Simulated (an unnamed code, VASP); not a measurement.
# Two plane-wave programs on WSeS

INCAR

```
SYSTEM = WSeS
ALGO     = Normal         ! electronic algorithm
DIPOL    = 0.5 0.5 0.618
EDIFF    = 1E-6           ! SCF threshold, eV
ENCUT    = 400            ! plane-wave cutoff, eV
GGA      = PS             ! functional
GGA_COMPAT= .False.      
IDIPOL   = 3            
ISIF     = 2              ! what is computed and relaxed
ISMEAR   = 0              ! smearing method
IVDW     = 12             ! dispersion correction
LASPH    = .True.         ! aspherical terms in the spheres
LCHARG   = .True.         ! write CHGCAR
LDIPOL   = .True.       
LELF     = .True.         ! ELF
LREAL    = .False.        ! projectors in reciprocal space
LVACPOTAV= .True.       
LVHAR    = .True.       
LWAVE    = .False.        ! write WAVECAR
NBANDS   = 20             ! bands
NELM     = 120            ! most SCF steps
NELMDL   = -8           
PREC     = Accurate       ! precision mode
SIGMA    = 0.04           ! smearing width, eV
```

The input KPOINTS:

```
k-points
0
Gamma
  12 12 1
  0 0 0
```

Contents of POSCAR:

```
WSeS
1.0
    3.1489956712      0.0000000000      0.0000000000
   -1.5744978356      2.7271102477      0.0000000000
    0.0000000000      0.0000000000     24.5200000000
S W Se
1 1 1
Direct
    0.3333333333      0.6666666667      0.5523382479
    0.0000000000      0.0000000000      0.6154546417
    0.3333333333      0.6666666667      0.6858158520
```

Input for the unnamed code:

```yaml
crystal:
  lattice:
    - [3.1489956712, 0.0, 0.0]
    - [-1.5744978356, 2.7271102477, 0.0]
    - [0.0, 0.0, 24.52]
  atoms:
    - { symbol: S, position: [0.3333333333, 0.6666666667, 0.5523382479] }
    - { symbol: W, position: [0.0, 0.0, 0.6154546417] }
    - { symbol: Se, position: [0.3333333333, 0.6666666667, 0.685815852] }
basis:
  ecutwfc: 420
kpoints:
  mp_grid: { grid: [12, 12, 1] }
hamiltonian:
  xc: pbesol
  dispersion: d3bj
scf:
  occupations: { method: gaussian, width: 0.04 }
  n_extra_bands: 7
  max_iter: 160
output:
  forces: true
  eigenvalues: true
  write_density: true
  write_potential: true
  elf: true
  volumetric_format: npy
efield:
  axis: 3
  dipole_correction: true
```

Alike in both runs: task single point; functional PBEsol; dispersion D3(BJ); k mesh 12 × 12 × 1; occupations gaussian, width 0.04 eV; no spin polarisation.

|  | VASP | unnamed code |
| --- | --- | --- |
| version | VASP 6.6.1 | unnamed code |
| potentials or method | VASP PAW PBE potentials, release 64 (S, W_sv, Se), cutoff 400 eV | scalar-relativistic, plane waves, PAW |
| valence electrons in the cell | 26 | 36 |

```csv
,VASP,unnamed code,unnamed code less VASP
gap on the k mesh at the Fermi level (eV),1.75,1.75,-0.001
least direct gap on the mesh (eV),2.09,2.09,-0.001
rms of the force components (eV/Å),0.048,0.039,-0.0092
```

VASP's potentials were made for PBE, not for PBEsol. Atom by atom the forces differ by 0.028 eV/Å (rms over components). VASP's potentials hold 26 valence electrons a cell and the unnamed code's 36, so a difference there can come from the potentials and not from the codes.

Spin-orbit coupling is off throughout.

How long it took:

|  | unnamed code | VASP |
| --- | --- | --- |
| wall time | 6.4 s | not given |
| run on | 2 threads | 1 core |
| processor | AMD EPYC 7R43 (Zen 3) | AMD EPYC 7R43 (Zen 3) |
| launch command | `dft run input.yaml --threads 2 --pin off --max-ram 5120MiB --backend cpu --events-out ev --progress --plain --runs-dir out` | `mpirun -np 1 vasp_std > vasp.out` |

Each time is that of a single run on a host shared with other jobs, which can slow it. A run may also have computed things that aren't shown. The unnamed code was a development build.
